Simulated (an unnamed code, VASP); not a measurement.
## Two plane-wave programs on CsI

```
CELL_PARAMETERS angstrom
0.00000 3.92734 3.92734
3.92734 0.00000 3.92734
3.92734 3.92734 0.00000
ATOMIC_POSITIONS crystal
Cs 0.00000 0.00000 0.00000
I 0.50000 0.50000 0.50000
```

Alike in both runs: functional PBE; k mesh 6 × 6 × 6; occupations gaussian, width 0.02 eV; no spin polarisation.

The unnamed code relaxed the structure, and its values are those at the end. VASP's run is a single point on that final structure, the one shown.

|  | VASP | unnamed code |
| --- | --- | --- |
| version | VASP 6.6.1 | unnamed code |
| potentials or method | VASP PAW PBE potentials, release 64 (Cs_sv, I), cutoff 500 eV | scalar-relativistic, plane waves, PAW |
| valence electrons in the cell | 16 | 26 |

VASP gave:

| Property | Result |
| --- | --- |
| gap on the k mesh at the Fermi level (eV) | 3.86 |
| least direct gap on the mesh (eV) | 3.86 |
| pressure (GPa) | 0.0 |

What did the unnamed code give for the same quantities?

gap on the k mesh at the Fermi level (eV): 3.87; least direct gap on the mesh (eV): 3.87; pressure (GPa): 0.0.

With one functional, cell and mesh, what is left measures potentials, basis and numerics. VASP's potentials hold 16 valence electrons a cell and the unnamed code's 26, so a difference there can come from the potentials and not from the codes.

Neither program's run includes spin-orbit coupling.
